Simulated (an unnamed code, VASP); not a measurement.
# ScAl2: VASP beside the unnamed code

```
Sc Al
1.0
     0.00000    3.77765    3.77765
     3.77765    0.00000    3.77765
     3.77765    3.77765    0.00000
Sc Al
2 4
Direct
  0.50000 0.50000 0.50000
  0.75000 0.75000 0.75000
  0.12500 0.12500 0.12500
  0.62500 0.12500 0.12500
  0.12500 0.62500 0.12500
  0.12500 0.12500 0.62500
```

Alike in both runs: task single point; functional PBEsol; k mesh 8 × 8 × 8; occupations methfessel-paxton of order 1, width 0.05 eV; no spin polarisation.

|  | VASP | unnamed code |
| --- | --- | --- |
| version | VASP 6.6.1 | unnamed code |
| potentials or method | VASP PAW PBE potentials, release 64 (Sc_sv, Al) | scalar-relativistic, plane waves, PAW |
| plane-wave cutoff (eV) | 520 | 420 |
| valence electrons in the cell | 34 | 34 |

```csv
,VASP,unnamed code,unnamed code less VASP
gap on the k mesh at the Fermi level (eV),none,none,-
pressure (GPa),-0.9,-1.1,-0.13
```

VASP's potentials were made for PBE, not for PBEsol. A gap of «none» marks a metal or a gap that the smearing closes.

Cost of the runs:

- unnamed code: 9.5 s of wall time on 1 thread of an Intel Xeon at 2.5 GHz (Skylake/Cascade Lake), started by `dft run input.yaml --threads 1 --pin off --max-ram 2560MiB --backend cpu --events-out ev --progress --plain --runs-dir out`.

Each time is that of a single run on a shared host, so it is rough. A run may also have computed things that aren't shown. The unnamed code was a development build. These times show the scale of the cost.
